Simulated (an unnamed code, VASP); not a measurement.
**Si16O: VASP beside the unnamed code**

```xyz
17
Lattice="0.0000 5.4300 5.4300 5.4300 0.0000 5.4300 5.4300 5.4300 0.0000" Properties=species:S:1:pos:R:3 pbc="T T T"
Si   -0.0947   -0.1354   -0.1352
Si    1.3335    1.1804    1.1812
Si    2.6236    2.6985    0.0811
Si    4.0307    4.0344    1.3697
Si    2.6239    0.0805    2.6992
Si    4.0309    1.3696    4.0346
Si    5.4285    2.7220    2.7220
Si    6.7523    4.0883    4.0886
Si    0.2788    2.6018    2.6019
Si    1.4357    4.0267    4.0264
Si    2.6982    5.4588    2.6626
Si    3.9354    7.0261    3.8724
Si    2.6985    2.6633    5.4585
Si    3.9353    3.8724    7.0270
Si    5.2655    5.4253    5.4246
Si    6.6803    6.7424    6.7416
O     8.8123    8.5915    8.5941
```

Alike in both runs: functional LDA; k mesh 2 × 2 × 2; occupations fermi-dirac, width 0.05 eV; collinear spin.

The unnamed code relaxed the structure, and its values are those at the end. VASP's run is a single point on that final structure, the one shown.

```csv
,VASP,unnamed code
version,VASP 6.6.1,unnamed code
potentials or method,"VASP PAW LDA potentials, release 64 (Si, O)","scalar-relativistic, plane waves, PAW"
plane-wave cutoff (eV),520,420
valence electrons in the cell,70,70
```

```csv
,VASP,unnamed code,unnamed code less VASP
rms of the force components (eV/Å),0.030,0.023,-0.0071
net moment per atom (μB),0.00,0.00,0.000
```

The unnamed code warns that its potentials were made for another functional, while VASP's fit it. LDA's correlation is that of Perdew and Zunger in VASP and of Perdew and Wang (1992) in the unnamed code. The unnamed code's warnings: seeded moment not kept.

The k mesh is coarse, so the values compare programs but aren't converged.

Time and hardware:

- unnamed code: 191 s of wall time on 1 thread of an Intel Xeon Platinum 8488C (Sapphire Rapids), started by `dft run input.yaml --threads 1 --pin off --max-ram 3072MiB --backend cpu --events-out ev --progress --plain --runs-dir out`.

Each run was timed once on a shared host, so it is rough. The unnamed code's time covers its whole relaxation, of 12 steps. The unnamed code was a development build.
